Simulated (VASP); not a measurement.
A run of VASP 6.6.1 is set up as follows.

File INCAR:

```
SYSTEM = CdBiO4
PREC = Accurate ; ENCUT = 520
EDIFF = 1E-6 ; ISMEAR = 0
SIGMA = 0.1 ; LREAL = .FALSE.
LASPH = .TRUE. ; NELM = 100
ALGO = Normal ; ISIF = 2
LWAVE = .FALSE. ; LCHARG = .FALSE.
GGA = PE ; NBANDS = 34
```

Contents of KPOINTS:

```
regular mesh
0
G
  10 10 10
  0 0 0
```

File POSCAR:

```
CdBiO4
1.0
    0.0000000000      3.3577199548      3.3577199548
    3.3577199548      0.0000000000      3.3577199548
    3.3577199548      3.3577199548      0.0000000000
Cd Bi O
1 1 4
Direct
    0.0000000000      0.0000000000      0.0000000000
    0.7500000000      0.7500000000      0.7500000000
    0.3739774787      0.3739774787      0.3739774787
    0.3739774787      0.8780675640      0.3739774787
    0.8780675640      0.3739774787      0.3739774787
    0.3739774787      0.3739774787      0.8780675640
```

Potentials or basis: VASP PAW PBE potentials, release 64 (Cd, Bi_d, O).

Run with:

```sh
$ cat potpaw_PBE.64/Cd/POTCAR potpaw_PBE.64/Bi_d/POTCAR potpaw_PBE.64/O/POTCAR > POTCAR
$ mpirun -np 1 vasp_std > vasp.out
```

Predict the band gap on the k mesh.

zero (an odd number of electrons rules out a gap without spin polarisation).

Estimate the pressure.

0.2 GPa.

Estimate the largest force.

0.008 eV/Å.

Forces on the atoms (eV/Å):
```
Cd   0.000  0.000  0.000
Bi   0.000  0.000  0.000
O   -0.005 -0.005 -0.005
O    0.005 -0.005  0.005
O   -0.005  0.005  0.005
O    0.005  0.005 -0.005
```

Caveat: spin-orbit coupling is left out, which moves the levels of the heavy elements; an odd number of electrons without spin polarisation forces a metal; a magnetic or distorted state may lie lower.

Run time: the PBE single point behind this (6 atoms in its input) needed 82 s of wall time on one MPI rank of Intel Xeon 8481C. The host was shared, so the time is rough.
